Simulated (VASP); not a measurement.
Set up this calculation in VASP 6.6.1, as the native input.

| Item | Value |
| --- | --- |
| Task | single point |
| Functional | r2SCAN |
| Potentials or basis | VASP PAW PBE potentials, release 64 (Mg, O) |
| Cutoff | 660 eV |
| k mesh | 12 × 12 × 12 |
| Occupations | gaussian, width 0.01 eV |
| Spin | no spin polarisation |
| Dipole correction | no |
| Further INCAR settings | ALGO = Normal; EDIFF = 1e-06; NBANDS = 11 |

MgO (CsCl type):

```xyz
2
Lattice="2.2919 0.0000 0.0000 0.0000 2.2919 0.0000 0.0000 0.0000 2.2919" Properties=species:S:1:pos:R:3 pbc="T T T"
Mg    0.0000    0.0000    0.0000
O     1.1460    1.1460    1.1460
```

The input as run:

POSCAR

```
MgO
1.0
    2.2919250544      0.0000000000      0.0000000000
    0.0000000000      2.2919250544      0.0000000000
    0.0000000000      0.0000000000      2.2919250544
Mg O
1 1
Direct
    0.0000000000      0.0000000000      0.0000000000
    0.5000000000      0.5000000000      0.5000000000
```

INCAR.step1

```
PREC = Accurate ; ENCUT = 660
ISMEAR = 0 ; SIGMA = 0.01
LREAL = F ; LASPH = T
NELM = 120 ; NBANDS = 11
GGA = PE ; ALGO = Normal
EDIFF = 1E-5 ; LWAVE = T
LCHARG = F ; GGA_COMPAT = F
```

INCAR.step2

```
PREC = Accurate ; ENCUT = 660
EDIFF = 1E-6 ; ISMEAR = 0
SIGMA = 0.01 ; LREAL = F
LASPH = T ; NELM = 120
ALGO = Normal ; ISIF = 2
LWAVE = F ; LCHARG = F
METAGGA = R2SCAN ; LMIXTAU = T
NBANDS = 11 ; ISTART = 1
GGA_COMPAT = F
```

KPOINTS

```
Automatic mesh
0
Gamma
  12 12 12
```

Potentials or basis: VASP PAW PBE potentials, release 64 (Mg, O).

Command:

```sh
$ cat potpaw_PBE.64/Mg/POTCAR potpaw_PBE.64/O/POTCAR > POTCAR
$ cp INCAR.step1 INCAR
$ mpirun -np 1 vasp_std > vasp.out
$ cp INCAR.step2 INCAR
$ mpirun -np 1 vasp_std > vasp.out
```

It gave:

```
Pressure               : 144.7 GPa
Band gap on the k mesh : 7.50 eV
```

Caveat: the cell stands under pressure; the PAW data sets were made with another functional, which shifts forces and pressure a little.

Run time: 40 s on 1 thread of Intel(R) Xeon(R) Platinum 8259CL CPU @ 2.50GHz (Skylake/Cascade Lake), with other jobs on the host, peak memory 0.14 GiB.
